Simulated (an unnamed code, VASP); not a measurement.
Na in VASP and in the unnamed code

File INCAR:

```
PREC = Accurate
ENCUT = 520
EDIFF = 1E-6
ISMEAR = -1
SIGMA = 0.1
LREAL = False
LASPH = True
NELM = 60
ALGO = Normal
ISIF = 2
LWAVE = False
LCHARG = False
GGA = RP
NBANDS = 14
```

Contents of KPOINTS:

```
regular mesh
0
Gamma
  11 11 6
```

File POSCAR:

```
Na
1.0
    3.7192778343      0.0000000000      0.0000000000
   -1.8596389172      3.2209890883      0.0000000000
    0.0000000000      0.0000000000      6.0739005457
Na
2
Direct
    0.3333333333      0.6666666667      0.2500000000
    0.6666666667      0.3333333333      0.7500000000
```

Input for the unnamed code:

```yaml
crystal:
  lattice:
    - [3.7192778343, 0.0, 0.0]
    - [-1.8596389172, 3.2209890883, 0.0]
    - [0.0, 0.0, 6.0739005457]
  atoms:
    - { symbol: Na, position: [0.3333333333, 0.6666666667, 0.25] }
    - { symbol: Na, position: [0.6666666667, 0.3333333333, 0.75] }
hamiltonian:
  xc: rpbe
  pseudopotentials:
    kind: paw
    paw:
      Na: "pseudopotentials/Na.paw"
basis:
  ecutwfc: 420
  fft_grid_basis: typed
kpoints:
  mp_grid: { grid: [11, 11, 6], shift: [0, 0, 0] }
magnetization:
  spin_polarized: false
scf:
  occupations: { method: fermi_dirac, width: 0.1 }
  lower_state_search: "off"
output:
  stress: true
```

Alike in both runs: task single point; functional RPBE; k mesh 11 × 11 × 6; occupations fermi-dirac, width 0.1 eV; no spin polarisation.

|  | VASP | unnamed code |
| --- | --- | --- |
| version | VASP 6.6.1 | unnamed code |
| potentials or method | VASP PAW PBE potentials, release 64 (Na_pv) | plane waves (420 eV) with PAW, scalar-relativistic |
| plane-wave cutoff (eV) | 520 | 420 |
| valence electrons in the cell | 14 | 18 |

```csv
,VASP,unnamed code,unnamed code less VASP
pressure (GPa),0.7,0.7,-0.03
"traceless stress, the component that is largest in VASP (GPa)",0.11,0.11,0.000
```

VASP's potentials were made for PBE, not for RPBE. With one functional, cell and mesh, what is left measures potentials, basis and numerics. VASP's potentials hold 14 valence electrons a cell and the unnamed code's 18, so a difference there can come from the potentials and not from the codes.

How long it took:

|  | VASP | unnamed code |
| --- | --- | --- |
| wall time | not given | 1.3 s |
| run on | 1 core | 2 threads |
| processor | Intel Xeon 6975P-C (Granite Rapids) | Arm Neoverse V2 |
| launch command | `mpirun -np 1 vasp_std > vasp.out` | not recorded |

Each time is that of a single run on a host shared with other jobs, which can slow it. A time includes anything else that the run computed. The unnamed code was a development build.
